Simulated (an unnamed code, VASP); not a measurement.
**TaMnB4: VASP beside the unnamed code**

INCAR

```
SYSTEM = TaMnB4
PREC = Accurate
ENCUT = 520
EDIFF = 1E-7
ISMEAR = 0
SIGMA = 0.1
LREAL = .FALSE.
LASPH = .TRUE.
NELM = 150
ALGO = Normal
ISIF = 2
LWAVE = .FALSE.
LCHARG = .FALSE.
MAGMOM = 0 0 0 0 0 2.35 0 0 0 0 0 0 0 0 0 0 0 0
LORBIT = 11
LSORBIT = .TRUE.
GGA_COMPAT = .FALSE.
LORBMOM = .TRUE.
LMAXMIX = 4
GGA = PE
NBANDS = 52
KPAR = 4
```

File KPOINTS:

```
Automatic mesh
0
G
  12 12 6
  0 0 0
```

Contents of POSCAR:

```
TaMnB4
1.0
    3.0519134742      0.0000000000      0.0000000000
   -1.5259567371      2.6430345988      0.0000000000
    0.0000000000      0.0000000000      6.2813188335
Ta Mn B
1 1 4
Direct
    0.0000000000      0.0000000000      0.5000000000
    0.0000000000      0.0000000000      0.0000000000
    0.3333333333      0.6666666667      0.7657949874
    0.3333333333      0.6666666667      0.2342050126
    0.6666666667      0.3333333333      0.7657949874
    0.6666666667      0.3333333333      0.2342050126
```

Input for the unnamed code:

```yaml
crystal:
  lattice:
    - [3.0519134742, 0.0, 0.0]
    - [-1.5259567371, 2.6430345988, 0.0]
    - [0.0, 0.0, 6.2813188335]
  atoms:
    - { symbol: Ta, position: [0.0, 0.0, 0.5] }
    - { symbol: Mn, position: [0.0, 0.0, 0.0], spin: 2.35, spin_axis: [0.0, 0.0, 1.0] }
    - { symbol: B, position: [0.3333333333, 0.6666666667, 0.7657949874] }
    - { symbol: B, position: [0.3333333333, 0.6666666667, 0.2342050126] }
    - { symbol: B, position: [0.6666666667, 0.3333333333, 0.7657949874] }
    - { symbol: B, position: [0.6666666667, 0.3333333333, 0.2342050126] }
basis:
  ecutwfc: 420
kpoints:
  mp_grid: { grid: [12, 12, 6] }
  band_path:
    path:
      - [[0.0, 0.0, 0.0], [0.5, 0.0, 0.0], [0.33333333, 0.33333333, 0.0], [0.0, 0.0, 0.0], [0.0, 0.0, 0.5], [0.5, 0.0, 0.5], [0.33333333, 0.33333333, 0.5], [0.0, 0.0, 0.5]]
      - [[0.5, 0.0, 0.5], [0.5, 0.0, 0.0]]
      - [[0.33333333, 0.33333333, 0.5], [0.33333333, 0.33333333, 0.0]]
    npoints: 10
hamiltonian:
  xc: pbe
scf:
  occupations: { method: gaussian, width: 0.1 }
output:
  forces: true
  stress: true
  eigenvalues: true
  populations: true
  dos: { projected: true, de: 0.02 }
  bader: false
magnetization:
  noncollinear: true
  spin_orbit: true
```

Alike in both runs: task single point; functional PBE; k mesh 12 × 12 × 6; occupations gaussian, width 0.1 eV; non-collinear spin, spin-orbit coupling.

|  | VASP | unnamed code |
| --- | --- | --- |
| version | VASP 6.6.1 | unnamed code |
| potentials or method | VASP PAW PBE potentials, release 64 (Ta_pv, Mn_pv, B) | plane waves, PAW |
| plane-wave cutoff (eV) | 520 | 420 |
| valence electrons in the cell | 36 | 40 |

The unnamed code gave:

| Quantity | Value |
| --- | --- |
| pressure (GPa) | -0.1 |
| traceless stress, the component that is largest in VASP (GPa) | 0.05 |
| rms of the force components (eV/Å) | 0.002 |
| net moment per atom (μB) | 0.36 |

**Question.** Which values does VASP return?

**Answer.** Pressure (GPa): 0.6; traceless stress, the component that is largest in VASP (GPa): 0.20; rms of the force components (eV/Å): 0.011; net moment per atom (μB): 0.36.

Atom by atom the forces differ by 0.013 eV/Å (rms over components). VASP's potentials hold 36 valence electrons a cell and the unnamed code's 40, so a difference there can come from the potentials and not from the codes. The unnamed code's warnings: stress scf threshold loose.

Time and hardware:

- unnamed code: 64 s of wall time on 1 thread of an Intel Xeon 6975P-C (Granite Rapids), started by `dft run input.yaml --threads 1 --pin off --max-ram 2560MiB --backend cpu --events-out ev --progress --plain --runs-dir out`.

Each run was timed once on a host shared with other jobs, which can slow it. A run may also have computed things that aren't shown. The unnamed code was a development build. These times show the scale of the cost.
